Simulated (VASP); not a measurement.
Wanted: the native input for a VASP 6.6.1 run.

* Task: single point
* Functional: PBE
* Potentials or basis: VASP PAW PBE potentials, release 64 (Si, C)
* Cutoff: 520 eV
* k mesh: 18 × 18 × 18
* Occupations: gaussian, width 0.1 eV
* Spin: no spin polarisation
* Dipole correction: no
* Further INCAR settings: ALGO = Normal; EDIFF = 1e-06; NBANDS = 13

The structure of Si2C lies in POSCAR:

```
Si2C
1.0
    0.0000000000      3.0539329771      4.5651432507
    1.4169405214      0.0000000000      4.5651432507
    1.4169405214      3.0539329771      0.0000000000
Si C
2 1
Direct
    0.1389510420      0.1389510420      0.8610489580
    0.8610489580      0.8610489580      0.1389510420
    0.5000000000      0.5000000000      0.5000000000
```

These files were run (other wordings do the same):

INCAR

```
SYSTEM = Si2C
PREC     = Accurate       ! precision mode
ENCUT    = 520            ! plane-wave cutoff, eV
EDIFF    = 1E-6           ! SCF threshold, eV
ISMEAR   = 0              ! smearing method
SIGMA    = 0.1            ! smearing width, eV
LREAL    = .False.        ! projectors in reciprocal space
LASPH    = .True.         ! aspherical terms in the spheres
NELM     = 80             ! most SCF steps
ALGO     = Normal         ! electronic algorithm
ISIF     = 2              ! what is computed and relaxed
LWAVE    = .False.        ! write WAVECAR
LCHARG   = .True.         ! write CHGCAR
GGA      = PE             ! functional
LELF     = .True.         ! ELF
LVHAR    = .True.       
NBANDS   = 13             ! bands
```

KPOINTS

```
regular mesh
0
Gamma
  18 18 18
  0 0 0
```

Potentials or basis: VASP PAW PBE potentials, release 64 (Si, C).

The run is started by

```bash
$ cat potpaw_PBE.64/Si/POTCAR potpaw_PBE.64/C/POTCAR > POTCAR
$ mpirun -np 1 vasp_std > vasp.out
```

It gave:

| Item | Value |
| --- | --- |
| Pressure | 0.0 GPa |
| Largest force | 0.017 eV/Å |
| Band gap on the k mesh | zero (bands 6 and 7 overlap by 5.24 eV) |

It took 5.8 min on 1 thread of AMD EPYC 9R45 96-Core Processor (Zen 5), with other jobs on the host, peak memory 0.47 GiB.
